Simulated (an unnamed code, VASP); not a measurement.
# One calculation of Y, two programs

INCAR

```
SYSTEM = Y
PREC = Accurate ; ENCUT = 520
EDIFF = 1E-6 ; ISMEAR = -1
SIGMA = 0.1 ; LREAL = .False.
LASPH = .True. ; NELM = 80
ALGO = Normal ; ISIF = 2
LWAVE = .False. ; LCHARG = .False.
GGA = CA ; NBANDS = 24
```

Contents of KPOINTS:

```
regular mesh
0
Gamma
  8 8 10
  0 0 0
```

File POSCAR:

```
Y
1.0
    5.3260282863      0.0000000000      0.0000000000
   -2.6630141431      4.6124757972      0.0000000000
    0.0000000000      0.0000000000      3.3160137279
Y
3
Direct
    0.0000000000      0.0000000000      0.0000000000
    0.3333333333      0.6666666667      0.5000000000
    0.6666666667      0.3333333333      0.5000000000
```

Input for the unnamed code:

```yaml
crystal:
  lattice:
    - [5.3260282863, 0.0, 0.0]
    - [-2.6630141431, 4.6124757972, 0.0]
    - [0.0, 0.0, 3.3160137279]
  atoms:
    - { symbol: "Y", position: [0.0, 0.0, 0.0] }
    - { symbol: "Y", position: [0.3333333333, 0.6666666667, 0.5] }
    - { symbol: "Y", position: [0.6666666667, 0.3333333333, 0.5] }
hamiltonian:
  xc: lda
  pseudopotentials:
    kind: paw
    paw:
      "Y": "pseudopotentials/Y.paw"
basis:
  ecutwfc: 420
  fft_grid_basis: typed
kpoints:
  mp_grid: { grid: [8, 8, 10], shift: [0, 0, 0] }
magnetization:
  spin_polarized: false
scf:
  occupations: { method: fermi_dirac, width: 0.1 }
  lower_state_search: "off"
output:
  stress: true
```

Alike in both runs: task single point; functional LDA; k mesh 8 × 8 × 10; occupations fermi-dirac, width 0.1 eV; no spin polarisation.

|  | VASP | unnamed code |
| --- | --- | --- |
| version | VASP 6.6.1 | unnamed code |
| potentials or method | VASP PAW LDA potentials, release 64 (Y_sv), cutoff 520 eV | plane waves (420 eV) with PAW, scalar-relativistic |
| valence electrons in the cell | 33 | 33 |

|  | VASP | unnamed code | unnamed code less VASP |
| --- | --- | --- | --- |
| pressure (GPa) | 4.0 | 4.2 | +0.19 |
| traceless stress, the component that is largest in VASP (GPa) | -0.36 | -0.34 | +0.016 |

LDA's correlation is that of Perdew and Zunger in VASP and of Perdew and Wang (1992) in the unnamed code.
